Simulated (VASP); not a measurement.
Wanted: the native input for a VASP 6.6.1 run.

- Task: single point
- Functional: LDA
- Potentials or basis: VASP PAW LDA potentials, release 64 (Te, Mo_sv)
- Cutoff: 500 eV
- k mesh: 9 × 9 × 2
- Occupations: gaussian, width 0.05 eV
- Spin: no spin polarisation
- Dipole correction: no
- Further INCAR settings: ALGO = Normal; EDIFF = 1e-06; NBANDS = 20

The structure of Te2Mo lies in POSCAR:

```
Te2Mo
1.0
    3.3800000000      0.0000000000      0.0000000000
   -1.6900000000      2.9271658648      0.0000000000
    0.0000000000      0.0000000000     17.9589000000
Te Mo
2 1
Direct
    0.3333333333      0.6666666667      0.8975436080
    0.3333333333      0.6666666667      0.1024563920
    0.0000000000      0.0000000000      0.0000000000
```

These files were run (other wordings do the same):

INCAR

```
ALGO = Normal
EDIFF = 1E-6
ENCUT = 500
GGA_COMPAT = F
ISIF = 2
ISMEAR = 0
LASPH = T
LCHARG = T
LELF = T
LREAL = F
LVHAR = T
LWAVE = F
NBANDS = 20
NELM = 120
PREC = Accurate
SIGMA = 0.05
```

KPOINTS

```
k-points
0
Gamma
  9 9 2
```

Potentials or basis: VASP PAW LDA potentials, release 64 (Te, Mo_sv).

Command:

```console
$ cat potpaw_LDA.64/Te/POTCAR potpaw_LDA.64/Mo_sv/POTCAR > POTCAR
$ mpirun -np 1 vasp_std > vasp.out
```

Results of the run:

```json
{
  "Largest force": "0.089 eV/Å",
  "Band gap on the k mesh": "1.17 eV (least direct gap 1.49 eV)"
}
```

Caveat: there is no dipole correction, which matters where the two faces differ; spin-orbit coupling is left out, which moves the levels of the heavy elements.

Run time: 2.9 min on 1 thread of Intel Xeon 8481C (shared host), peak memory 0.29 GiB.
